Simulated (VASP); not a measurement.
Set up this calculation in VASP 6.6.1, as the native input.

```
Task                   : single point
Functional             : PBEsol
Potentials or basis    : VASP PAW PBE potentials, release 64 (Ir)
Cutoff                 : 500 eV
k mesh                 : 8 × 8 × 8
Occupations            : gaussian, width 0.1 eV
Spin                   : no spin polarisation
Dipole correction      : no
Further INCAR settings : ALGO = Normal; EDIFF = 1e-06; NBANDS = 10
```

The structure of Ir lies in POSCAR:

```
Ir
1.0
    0.0000000000      1.9010231718      1.9010231718
    1.9010231718      0.0000000000      1.9010231718
    1.9010231718      1.9010231718      0.0000000000
Ir
1
Direct
    0.0000000000      0.0000000000      0.0000000000
```

The input as run:

INCAR

```
SYSTEM = Ir
  PREC = Accurate
  ENCUT = 500
  EDIFF = 1E-6
  ISMEAR = 0
  SIGMA = 0.1
  LREAL = .False.
  LASPH = .True.
  NELM = 120
  ALGO = Normal
  ISIF = 2
  LWAVE = .False.
  LCHARG = .False.
  GGA = PS
  NBANDS = 10
  GGA_COMPAT = .False.
```

KPOINTS

```
Automatic mesh
0
Gamma
  8 8 8
  0 0 0
```

Potentials or basis: VASP PAW PBE potentials, release 64 (Ir).

Run with:

```sh
$ cat potpaw_PBE.64/Ir/POTCAR > POTCAR
$ mpirun -np 1 vasp_std > vasp.out
```

It gave:

```yaml
Pressure: 11.8 GPa
Band_gap_on_the_k_mesh: zero (an odd number of electrons rules out a gap without spin polarisation)
```

Caveat: the cell stands under pressure; the PAW data sets were made with another functional, which shifts forces and pressure a little; spin-orbit coupling is left out, which moves the levels of the heavy elements.

Wall time 4.5 s on 1 thread of AMD EPYC (Zen 4), on a shared host, peak memory 0.1 GiB.
